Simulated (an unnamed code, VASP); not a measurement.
# One calculation of Sn2Sb, two programs

The input INCAR:

```
ALGO = Normal ; EDIFF = 1E-7
EDIFFG = -0.04 ; ENCUT = 600
GGA = PE ; IBRION = 2
ISIF = 3 ; ISMEAR = 0
LASPH = T ; LCHARG = F
LREAL = F ; LWAVE = F
NELM = 100 ; NSW = 90
PREC = Accurate ; SIGMA = 0.1
```

Contents of KPOINTS:

```
k-points
0
Gamma
  6 6 6
```

The input POSCAR:

```
Sn2Sb
1.0
    1.7674579377      1.0204423161      6.8433296059
   -1.7674579377      1.0204423161      6.8433296059
    0.0000000000     -2.0408846321      6.8433296059
Sn Sb
2 1
Direct
    0.7484000000      0.7484000000      0.7484000000
    0.5849000000      0.5849000000      0.5849000000
    0.0000000000      0.0000000000      0.0000000000
```

Input for the unnamed code:

```yaml
crystal:
  lattice:
    - [1.7674579377, 1.0204423161, 6.8433296059]
    - [-1.7674579377, 1.0204423161, 6.8433296059]
    - [0.0, -2.0408846321, 6.8433296059]
  atoms:
    - { symbol: Sn, position: [0.7484, 0.7484, 0.7484] }
    - { symbol: Sn, position: [0.5849, 0.5849, 0.5849] }
    - { symbol: Sb, position: [0.0, 0.0, 0.0] }
basis:
  ecutwfc: 420
kpoints:
  mp_grid: { grid: [6, 6, 6] }
hamiltonian:
  xc: pbe
scf:
  occupations: { method: gaussian, width: 0.1 }
  lower_state_search: "off"
output:
  forces: true
  stress: true
  eigenvalues: true
relax:
  adjacent_minimum: "off"
  f_tol: 0.04
  max_steps: 70
  cell: { stress_tol: 0.4 }
```

Alike in both runs: task relaxation of cell and atoms; functional PBE; k mesh 6 × 6 × 6; occupations gaussian, width 0.1 eV; no spin polarisation.

```csv
,VASP,unnamed code
version,VASP 6.6.1,unnamed code
potentials or method,"VASP PAW PBE potentials, release 64 (Sn_d, Sb), cutoff 600 eV","scalar-relativistic, plane waves, PAW"
valence electrons in the cell,33,43
```

```tsv
	VASP	unnamed code	unnamed code less VASP
gap on the k mesh at the Fermi level, each at its own relaxed structure (eV)	none	none	-
relaxed volume (Å³/atom)	30.41	30.57	+0.155
relaxed length of the cell vector where the two differ most in proportion (Å)	6.372	6.369	-0.0030
```

A gap of «none» marks a metal or a gap that the smearing closes. VASP's potentials hold 33 valence electrons a cell and the unnamed code's 43, so a difference there can come from the potentials and not from the codes.

Neither program's run includes spin-orbit coupling. Noted on VASP's run: the volume moved by over 15 %.

Cost of the runs:

- unnamed code: 93 s of wall time on 1 thread of an Arm Neoverse V1, started by `dft run input.yaml --threads 1 --pin off --max-ram 2560MiB --backend cpu --events-out ev --progress --plain --runs-dir out`.

Each time is that of a single run on a host shared with other jobs, which can slow it. The unnamed code's time covers its whole relaxation, of 13 steps. The unnamed code was a development build. These times show the scale of the cost.
